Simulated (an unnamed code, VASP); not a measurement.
**InAs: VASP beside the unnamed code**

INCAR

```
SYSTEM = InAs
PREC = Accurate
ENCUT = 520
EDIFF = 1E-7
ISMEAR = 0
SIGMA = 0.1
LREAL = .FALSE.
LASPH = .TRUE.
NELM = 60
ALGO = Fast
ISIF = 2
LWAVE = .FALSE.
LCHARG = .TRUE.
GGA = PE
LELF = .TRUE.
LVHAR = .TRUE.
NBANDS = 46
```

The input KPOINTS:

```
regular mesh
0
G
  4 4 2
  0 0 0
```

File POSCAR:

```
InAs
1.0
    4.7175664200      0.0000000000      0.0000000000
    0.0000000000      4.7175664200      0.0000000000
    0.0000000000      0.0000000000      9.4092236900
In As
4 4
Direct
    0.1113820100      0.5000000000      0.2500000000
    0.5000000000      0.8886179900      0.5000000000
    0.5000000000      0.1113820100      0.0000000000
    0.8886179900      0.5000000000      0.7500000000
    0.0000000000      0.6113820100      0.5000000000
    0.3886179900      0.0000000000      0.2500000000
    0.6113820100      0.0000000000      0.7500000000
    0.0000000000      0.3886179900      0.0000000000
```

Input for the unnamed code:

```yaml
crystal:
  lattice:
    - [4.71756642, 0.0, 0.0]
    - [0.0, 4.71756642, 0.0]
    - [0.0, 0.0, 9.40922369]
  atoms:
    - { symbol: In, position: [0.11138201, 0.5, 0.25] }
    - { symbol: In, position: [0.5, 0.88861799, 0.5] }
    - { symbol: In, position: [0.5, 0.11138201, 0.0] }
    - { symbol: In, position: [0.88861799, 0.5, 0.75] }
    - { symbol: As, position: [0.0, 0.61138201, 0.5] }
    - { symbol: As, position: [0.38861799, 0.0, 0.25] }
    - { symbol: As, position: [0.61138201, 0.0, 0.75] }
    - { symbol: As, position: [0.0, 0.38861799, 0.0] }
basis:
  ecutwfc: 420
kpoints:
  mp_grid: { grid: [4, 4, 2] }
hamiltonian:
  xc: pbe
scf:
  occupations: { method: gaussian, width: 0.1 }
  lower_state_search: "off"
output:
  forces: true
  stress: true
  eigenvalues: true
```

Alike in both runs: task single point; functional PBE; k mesh 4 × 4 × 2; occupations gaussian, width 0.1 eV; no spin polarisation.

|  | VASP | unnamed code |
| --- | --- | --- |
| version | VASP 6.6.1 | unnamed code |
| potentials or method | VASP PAW PBE potentials, release 64 (In_d, As) | scalar-relativistic, plane waves, PAW |
| plane-wave cutoff (eV) | 520 | 420 |
| valence electrons in the cell | 72 | 112 |

```tsv
	VASP	unnamed code	unnamed code less VASP
gap on the k mesh at the Fermi level (eV)	none	none	-
pressure (GPa)	11.4	11.3	-0.09
traceless stress, the component that is largest in VASP (GPa)	12.99	12.92	-0.062
rms of the force components (eV/Å)	0.173	0.176	+0.0027
```

Atom by atom the forces differ by 0.003 eV/Å (rms over components). A gap of «none» marks a metal or a gap that the smearing closes. The functional is the same, so the differences come from potentials, cutoffs and numerics. VASP's potentials hold 72 valence electrons a cell and the unnamed code's 112, so a difference there can come from the potentials and not from the codes.

How long it took:

|  | VASP | unnamed code |
| --- | --- | --- |
| wall time | not given | 11 s |
| run on | 1 core | 1 thread |
| processor | virtual AMD Turin | Arm Neoverse V1 |
| launch command | `mpirun -np 1 vasp_std > vasp.out` | `dft run input.yaml --threads 1 --pin off --max-ram 2560MiB --backend cpu --events-out ev --progress --plain --runs-dir out` |

Each run was timed once on a shared host, so it is rough. A time includes anything else that the run computed. The unnamed code was a development build.
